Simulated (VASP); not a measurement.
A run of VASP 6.6.1 is set up as follows.

Contents of INCAR:

```
ALGO = Normal
EDIFF = 1E-6
ENCUT = 600
GGA = PE
GGA_COMPAT = False
ISIF = 2
ISMEAR = 0
LASPH = True
LCHARG = True
LELF = True
LREAL = False
LVHAR = True
LWAVE = False
NBANDS = 35
NELM = 120
PREC = Accurate
SIGMA = 0.15
```

The input KPOINTS:

```
k-points
0
Gamma
  3 3 3
```

POSCAR

```
Sn2GeO2
1.0
    5.1081986807      0.0000000000      0.0000000000
   -2.5540993404      4.4238298251      0.0000000000
    0.0000000000      0.0000000000      4.1715756849
Sn Ge O
2 1 2
Direct
    0.3333333333      0.6666666667      0.2099728954
    0.6666666667      0.3333333333      0.2099728954
    0.0000000000      0.0000000000      0.5402470925
    0.3333333333      0.6666666667      0.7150526333
    0.6666666667      0.3333333333      0.7150526333
```

Potentials or basis: VASP PAW PBE potentials, release 64 (Sn_d, Ge_d, O).

Launch:

```bash
$ cat potpaw_PBE.64/Sn_d/POTCAR potpaw_PBE.64/Ge_d/POTCAR potpaw_PBE.64/O/POTCAR > POTCAR
$ mpirun -np 1 vasp_std > vasp.out
```

(1) Predict the largest force.

(2) Estimate the band gap on the k mesh.

Answers

(1) 0.030 eV/Å.

(2) zero (bands 27 and 28 overlap by 0.38 eV).

Caveat: the k points lie up to 0.50 Å⁻¹ apart; spin-orbit coupling is left out, which moves the levels of the heavy elements.

The PBE single point behind this (5 atoms in its input) took 59 s on one MPI rank of Intel Xeon (Emerald Rapids). The host was shared with other jobs.
